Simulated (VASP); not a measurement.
# Sc: single point with PBE

Sc:

```xyz
1
Lattice="0.0000 2.2864 2.2864 2.2864 0.0000 2.2864 2.2864 2.2864 0.0000" Properties=species:S:1:pos:R:3 pbc="T T T"
Sc    0.0000    0.0000    0.0000
```

This isn't the form of Sc at room conditions, which is hcp.

```yaml
Program: VASP 6.6.1
Task: single point
Functional: PBE
Potentials_or_basis: VASP PAW PBE potentials, release 64 (Sc_sv)
Cutoff: 520 eV
k_mesh: 13 × 13 × 13
Occupations: fermi-dirac, width 0.03 eV
Spin: no spin polarisation
Dipole_correction: no
Further_INCAR_settings: ALGO = Normal; EDIFF = 1e-06; NBANDS = 12
```

```yaml
Pressure: 1.6 GPa
Band_gap_on_the_k_mesh: zero (an odd number of electrons rules out a gap without spin polarisation)
```

Levels at points of the mesh, in eV from the Fermi level:
| k point | band 2 | band 3 | band 4 | band 5 | band 6 | band 7 | band 8 | band 9 |
| --- | --- | --- | --- | --- | --- | --- | --- | --- |
| (0.00, 0.00, 0.00) | -27.75 | -27.75 | -27.75 | -5.25 | 1.62 | 1.62 | 1.62 | 3.05 |

Run time: 20 s on 1 thread of Intel Xeon 8259CL, on a shared host, peak memory 0.15 GiB.
